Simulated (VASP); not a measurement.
# TaN (C2/m) in VASP: single point with PBE

Aim: the single point of TaN with PBE.

Program: VASP 6.6.1. These are calculated values, not measurements. Logs are shortened: lines on timing, memory, paths and dates and some standing lists are left out, and cuts for length are marked.

### 1 The cell of the first run

Symmetry: C2/m, No. 12, monoclinic system. Conventional cell: a = 4.416 Å, b = 4.416 Å, c = 4.416 Å, α = 90.00°, β = 90.00°, γ = 90.00°. Within 3.4 Å of Ta (site symmetry m) lie 6 N at 2.19 to 2.27 Å and 12 Ta at 2.86 to 3.40 Å. N (site symmetry m) has 6 Ta at 2.19 to 2.27 Å and 11 N at 2.78 to 3.30 Å within 3.3 Å.

### 2 Single point, PBE (atoms displaced along several vibrational modes)

The input, INCAR:

```
ALGO     = Normal         # electronic algorithm
EDIFF    = 1E-6           # SCF threshold, eV
ENCUT    = 700            # plane-wave cutoff, eV
GGA      = PE             # functional
GGA_COMPAT= F            
ISIF     = 2              # what is computed and relaxed
ISMEAR   = 0              # smearing method
LASPH    = T              # aspherical terms in the spheres
LCHARG   = F              # write CHGCAR
LREAL    = F              # projectors in reciprocal space
LWAVE    = F              # write WAVECAR
NBANDS   = 26             # bands
NELM     = 120            # most SCF steps
PREC     = Accurate       # precision mode
SIGMA    = 0.15           # smearing width, eV
```

The input, KPOINTS:

```
k-points
0
Gamma
  14 14 10
```

The input, POSCAR:

```
TaN
1.0
    0.0000000000     -2.2081122572     -2.2081122572
    0.0000000000      2.2081122572     -2.2081122572
    4.4162245144      0.0000000000      0.0000000000
Ta N
2 2
Direct
    0.4635776912      0.5364223088      0.0068436534
    0.0364223088     -0.0364223088      0.4931563466
    0.5406002909      0.4593997091      0.5154656992
   -0.0406002909      0.0406002909     -0.0154656992
```

Potentials or basis: VASP PAW PBE potentials, release 64 (Ta_sv_GW, N).

Run with:

```
$ cat potpaw_PBE.64/Ta_sv_GW/POTCAR potpaw_PBE.64/N/POTCAR > POTCAR
$ mpirun -np 1 vasp_std > vasp.out
```

OUTCAR:

```text
EDIFF = 1E-6
   ENCUT = 700
   GGA = PE
   ISIF = 2
   ISMEAR = 0
   LASPH = T
   LREAL = F
   NELM = 120
   PREC = Accurate

 ion  position               nearest neighbor table
   1  0.464  0.536  0.007-   4 2.19   3 2.20   4 2.21   4 2.21   4 2.23   3 2.27   2 2.86   2 2.95
                             2 3.10   2 3.10   2 3.18   2 3.18
   2  0.036  0.964  0.493-   3 2.19   4 2.20   3 2.21   3 2.21   3 2.23   4 2.27   1 2.86   1 2.95
                             1 3.10   1 3.10   1 3.18   1 3.18
   3  0.541  0.459  0.515-   2 2.19   1 2.20   2 2.21   2 2.21   2 2.23   1 2.27
   4  0.959  0.041  0.985-   1 2.19   2 2.20   1 2.21   1 2.21   1 2.23   2 2.27

  LATTYP: Found a simple tetragonal cell.
 ALAT       =     3.1227423014
 C/A-ratio  =     1.4142135624

  Lattice vectors:

 A1 = (   0.0000000000,  -2.2081122572,  -2.2081122572)
 A2 = (   0.0000000000,   2.2081122572,  -2.2081122572)
 A3 = (   4.4162245144,   0.0000000000,   0.0000000000)

Analysis of symmetry for initial positions (statically):
=====================================================================
 Subroutine PRICEL returns:
 Original cell was already a primitive cell.

 Routine SETGRP: Setting up the symmetry group for a
 simple tetragonal supercell.

 Subroutine GETGRP returns: Found  4 space group operations
 (whereof  2 operations were pure point group operations)
 out of a pool of 16 trial point group operations.

The static configuration has the point symmetry C_1h.
 The point group associated with its full space group is C_2h.

Analysis of symmetry for dynamics (positions and initial velocities):
=====================================================================
 Subroutine PRICEL returns:
 Original cell was already a primitive cell.

 Routine SETGRP: Setting up the symmetry group for a
 simple tetragonal supercell.

 Subroutine GETGRP returns: Found  4 space group operations
 (whereof  2 operations were pure point group operations)
 out of a pool of 16 trial point group operations.

The dynamic configuration has the point symmetry C_1h.
 The point group associated with its full space group is C_2h.

 Subroutine INISYM returns: Found  4 space group operations
 (whereof  2 operations are pure point group operations),
 and found     1 'primitive' translations

[... 90 lines left out ...]
   ISTART =      0    job   : 0-new  1-cont  2-samecut
   ICHARG =      2    charge: 1-file 2-atom 10-const
   ISPIN  =      1    spin polarized calculation?
   LNONCOLLINEAR =      F non collinear calculations
   LSORBIT =      F    spin-orbit coupling
   LASPH  =      T    aspherical Exc in radial PAW
   ENCUT  =  700.0 eV  51.45 Ry    7.17 a.u.   6.74  6.74  9.53*2*pi/ulx,y,z
   NELM   =    120;   NELMIN=  2; NELMDL= -5     # of ELM steps
   EDIFF  = 0.1E-05   stopping-criterion for ELM
   LREAL  =      F    real-space projection
   EDIFFG = 0.1E-04   stopping-criterion for IOM
   NSW    =      0    number of steps for IOM
   IBRION =     -1    ionic relax: 0-MD 1-quasi-New 2-CG
   NFREE  =      0    steps in history (QN), initial steepest desc. (CG)
   ISIF   =      2    stress and relaxation
   ISYM   =      2    0-nonsym 1-usesym 2-fastsym
   POTIM  = 0.5000    time-step for ionic-motion
   TEBEG  =    0.0;   TEEND  =   0.0 temperature during run
   PSTRESS=    0.0 pullay stress
   NELECT =      36.0000    total number of electrons
   NUPDOWN=      -1.0000    fix difference up-down
   EMIN   =  10.00;   EMAX   =-10.00  energy-range for DOS
   EFERMI =   0.00;   METHOD = LEGACY
   ISMEAR =     0;   SIGMA  =   0.15  broadening in eV -4-tet -1-fermi 0-gaus
   EFERMI_NEDOS =   21; number of points for ismear=-14 and -15
   IALGO  =     38    algorithm
   IMIX   =      4    mixing-type and parameters
     AMIX     =   0.40;   BMIX     =  1.00
     AMIX_MAG =   1.60;   BMIX_MAG =  1.00
  volume/ion in A,a.u.               =      10.77        72.65
  Fermi-wavevector in a.u.,A,eV,Ry     =   1.542178  2.914294 32.358915  2.378313
  Thomas-Fermi vector in A             =   2.648019
   LORBIT       =      0    0 simple, 1 ext, 2 COOP (PROOUT), +10 PAW based schemes
   GGA     = PE    functional components
   LHFCALC =     F    Hartree Fock is set to
   AEXX    =    0.0000 exact exchange contribution
   IVDW    =     0    specifies the selected vdW correction
   LEPSILON=     F    determine dielectric tensor
   LRPA    =     F    only Hartree local field effects (RPA)
 non-spin polarized calculation
 Gauss-broadening in eV      SIGMA  =   0.15
  energy-cutoff  :      700.00
  volume of cell :       43.06
 maximum number of plane-waves:      1868
   NGX = 13   NGY = 13   NGZ = 19

 number of electron      36.0000000 magnetization

 Free energy of the ion-electron system (eV)
  ---------------------------------------------------
  ext. energy  EPLUGINS =         0.00000000
  ---------------------------------------------------
  free energy    TOTEN  =       -48.78370480 eV

  energy without entropy =      -48.76743859  energy(sigma->0) =      -48.77557170

 E-fermi :  13.2855     XC(G=0): -13.7072

 val. band max:       13.2837095003   @ k =  -0.1429   0.1429   0.3000
 cond. band min:      13.2860372865   @ k =   0.0714  -0.3571   0.4000
 fundamental gap:      0.0023277862
 Fermi energy:        13.2855191101

 k-point     1 :       0.0000    0.0000    0.0000
  band No.  band energies     occupation
      1     -55.9860      2.00000
      2     -55.9025      2.00000
      3     -22.8599      2.00000
      4     -22.4710      2.00000
      5     -22.4315      2.00000
      6     -22.2407      2.00000
[... 685 lines left out ...]
     25      17.5463      0.00000
     26      18.5491      0.00000

 [... further k-points ...]
[... 5 lines left out ...]
  --------------------------------------------------------------------------------------
  -------------------------------------------------------------------------------------
  Total       -0.6101249      2.2466203     -1.2736448     -0.3143583      0.0000000      0.0000000
  in kB      -22.6989583     83.5827809    -47.3844083    -11.6953185      0.0000000      0.0000000
  external PRESSURE =       4.4998048 kB  Pullay stress =       0.0000000 kB

 VOLUME and BASIS-vectors are now :
 -----------------------------------------------------------------------------
  energy-cutoff  :      700.00
  volume of cell :       43.06
      direct lattice vectors                 reciprocal lattice vectors
     0.000000000 -2.208112257 -2.208112257     0.000000000 -0.226437763 -0.226437763
     0.000000000  2.208112257 -2.208112257     0.000000000  0.226437763 -0.226437763
     4.416224514  0.000000000  0.000000000     0.226437763  0.000000000  0.000000000

 POSITION                                       TOTAL-FORCE (eV/Angst)
 -----------------------------------------------------------------------------------
      0.03022      0.16085     -2.20811         0.816973     -0.264273      0.000000
      2.17789      2.04726     -2.20811        -0.816973      0.264273      0.000000
      2.27641     -0.17930     -2.20811        -0.144327      0.410010      0.000000
      4.34792     -2.02881     -2.20811         0.144327     -0.410010      0.000000
 -----------------------------------------------------------------------------------
    total drift:                               -0.000000      0.000000     -0.000000

  FREE ENERGIE OF THE ION-ELECTRON SYSTEM (eV)
  ---------------------------------------------------
  free  energy   TOTEN  =       -48.7837047982 eV

  energy  without entropy=      -48.7674385919  energy(sigma->0) =      -48.77557170
```

stdout:

```text
POSCAR found type information on POSCAR TaN
 POSCAR found :  2 types and       4 ions
 scaLAPACK will be used
 LDA part: xc-table for (Slater+PW92), standard interpolation
 POSCAR, INCAR and KPOINTS ok, starting setup
 FFT: planning ... GRIDC
 FFT: planning ... GRID_SOFT
 FFT: planning ... GRID
 WAVECAR not read
 entering main loop
```

It took 8.7 min on 1 thread of Intel Xeon Platinum 8559C (Emerald Rapids), shared host; peak memory 0.84 GiB.

Results:

| Property | Result |
| --- | --- |
| Free energy | -48.7837 eV |
| Pressure | 0.4 GPa |
| Largest force | 0.859 eV/Å |
| Band gap on the k mesh | zero (bands 18 and 19 overlap by 3.03 eV) |

Forces in eV/Å, atoms in the order of the input:
```
Ta   0.817 -0.264  0.000
Ta  -0.817  0.264  0.000
N   -0.144  0.410  0.000
N    0.144 -0.410  0.000
```

Caveat: the cell differs from its parent crystal (atoms displaced along several vibrational modes); the stress differs along the axes, from -5 to 8 GPa; spin-orbit coupling is left out, which moves the levels of the heavy elements.
